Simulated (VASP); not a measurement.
## AlGa: relaxation of cell and atoms with PBE

Crystal: AlGa.

```xyz
2
Lattice="0.0000 2.5684 2.5684 2.5684 0.0000 2.5684 2.5684 2.5684 0.0000" Properties=species:S:1:pos:R:3 pbc="T T T"
Al    2.5684    2.5684    2.5684
Ga    0.0000    0.0000    0.0000
```

The cell was generated, and may not be a known phase.

```
Program                : VASP 6.6.1
Task                   : relaxation of cell and atoms
Functional             : PBE
Potentials or basis    : VASP PAW PBE potentials, release 64 (Al, Ga_d)
Cutoff                 : 500 eV
k mesh                 : 6 × 6 × 6
Occupations            : gaussian, width 0.1 eV
Spin                   : no spin polarisation
Dipole correction      : no
Further INCAR settings : ALGO = Normal; EDIFF = 1e-07; IBRION = 2; EDIFFG = -0.04; NSW = 90; ISIF = 3
```

The relaxed volume is 19.47 Å³/atom and the relaxed cell is a = 3.804 Å, b = 3.804 Å, c = 3.804 Å, α = 60.00°, β = 60.00°, γ = 60.00°. The space group after relaxing (to 0.1 Å) is Fm-3m (No. 225) and the energy gained by relaxing is 75.2 meV/atom. The ionic steps are 3, the pressure after relaxing is 0.0 GPa and the band gap on the k mesh is zero (bands 8 and 9 overlap by 4.94 eV).

The path:
| step | energy change (eV) | largest force (eV/Å) | pressure (GPa) | volume (Å³) |
| --- | --- | --- | --- | --- |
| 1 | 0.0000 | 0.0000 | 10.53 | 33.89 |
| 2 | -0.1482 | 0.0000 | -1.00 | 39.65 |
| 3 | -0.1503 | 0.0000 | 0.01 | 38.94 |

Final structure:
```yaml
crystal:
  lattice:
    - [0.00000, 2.69011, 2.69011]
    - [2.69011, 0.00000, 2.69011]
    - [2.69011, 2.69011, 0.00000]
  atoms:
    - { symbol: Al, position: [0.50000, 0.50000, 0.50000] }
    - { symbol: Ga, position: [0.00000, 0.00000, 0.00000] }
```

Levels at points of the mesh, in eV from the Fermi level:
```tsv
k point	band 5	band 6	band 7	band 8	band 9	band 10	band 11	band 12
(0.00, 0.00, 0.00)	-14.66	-10.25	2.86	2.86	2.86	5.71	6.88	6.88
(0.50, 0.00, 0.00)	-14.62	-6.82	-5.98	2.72	2.72	3.76	3.76	5.50
(0.50, 0.50, 0.00)	-14.61	-5.91	-4.19	-0.59	-0.59	-0.53	3.19	12.92
```

Wall time 20 s on 1 thread of Intel Xeon 8481C (shared host), peak memory 0.16 GiB.
